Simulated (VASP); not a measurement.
A run of VASP 6.6.1:

INCAR

```
PREC     = Accurate       # precision mode
ENCUT    = 550            # plane-wave cutoff, eV
EDIFF    = 1E-6           # SCF threshold, eV
ISMEAR   = 0              # smearing method
SIGMA    = 0.02           # smearing width, eV
LREAL    = F              # projectors in reciprocal space
LASPH    = T              # aspherical terms in the spheres
NELM     = 120            # most SCF steps
ALGO     = Normal         # electronic algorithm
ISIF     = 2              # what is computed and relaxed
LWAVE    = F              # write WAVECAR
LCHARG   = F              # write CHGCAR
GGA      = PE             # functional
NBANDS   = 43             # bands
GGA_COMPAT= F
```

File KPOINTS:

```
regular mesh
0
Gamma
  6 6 6
```

Contents of POSCAR:

```
Hg3P2
1.0
    3.6187273446      2.0892732065      3.5992202581
   -3.6187273446      2.0892732065      3.5992202581
    0.0000000000     -4.1785464130      3.5992202581
Hg P
3 2
Direct
    0.5000000000      0.0000000000      0.0000000000
    0.0000000000      0.5000000000      0.0000000000
    0.0000000000      0.0000000000      0.5000000000
    0.2843539437      0.2843539437      0.2843539437
    0.7156460563      0.7156460563      0.7156460563
```

Potentials or basis: VASP PAW PBE potentials, release 64 (Hg_sv_GW, P).

Launch:

```console
$ cat potpaw_PBE.64/Hg_sv_GW/POTCAR potpaw_PBE.64/P/POTCAR > POTCAR
$ mpirun -np 1 vasp_std > vasp.out
```

Hardware: 1 thread of AMD EPYC 7R43 64-Core Processor (Zen 3), on a shared host.

**Question.** Estimate the wall time of this run.

**Answer.** Run time: 8.7 min on 1 thread of AMD EPYC 7R43 64-Core Processor (Zen 3) (shared host), peak memory 0.34 GiB. Counts: scf iterations 14, k points 32.
